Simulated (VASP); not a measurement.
Set up this calculation in VASP 6.6.1, as the native input.

```
Task                   : single point
Functional             : PBE
Potentials or basis    : VASP PAW PBE potentials, release 64 (Be, Zn, Se)
Cutoff                 : 600 eV
k mesh                 : 3 × 3 × 2
Occupations            : gaussian, width 0.15 eV
Spin                   : no spin polarisation
Dipole correction      : no
Further INCAR settings : ALGO = Normal; EDIFF = 1e-06; NBANDS = 31
```

The structure of Be3ZnSe4 lies in POSCAR:

```
Be3ZnSe4
1.0
    3.7957524587      0.0000000000      0.0000000000
    0.0000000000      3.7957524587      0.0000000000
    0.0000000000      0.0000000000     10.4780848163
Be Zn Se
3 1 4
Direct
    0.5000000000      0.5000000000      0.7371351263
    0.0000000000      0.0000000000      0.5000000000
    0.5000000000      0.5000000000      0.2628648737
    0.0000000000      0.0000000000      0.0000000000
    0.0000000000      0.5000000000      0.8536653920
    0.5000000000      0.0000000000      0.6183525458
    0.5000000000      0.0000000000      0.1463346080
    0.0000000000      0.5000000000      0.3816474542
```

The input as run:

INCAR

```
PREC = Accurate ; ENCUT = 600
EDIFF = 1E-6 ; ISMEAR = 0
SIGMA = 0.15 ; LREAL = F
LASPH = T ; NELM = 120
ALGO = Normal ; ISIF = 2
LWAVE = F ; LCHARG = F
GGA = PE ; NBANDS = 31
GGA_COMPAT = F
```

KPOINTS

```
Automatic mesh
0
Gamma
  3 3 2
```

Potentials or basis: VASP PAW PBE potentials, release 64 (Be, Zn, Se).

Run with:

```sh
$ cat potpaw_PBE.64/Be/POTCAR potpaw_PBE.64/Zn/POTCAR potpaw_PBE.64/Se/POTCAR > POTCAR
$ mpirun -np 1 vasp_std > vasp.out
```

Results of the run:

```
Pressure               : 0.4 GPa
Largest force          : 0.082 eV/Å
Band gap on the k mesh : 2.52 eV
```

Caveat: the k points lie up to 0.55 Å⁻¹ apart.

It took 46 s on 1 thread of Intel Xeon 8259CL, with other jobs on the host, peak memory 0.26 GiB.
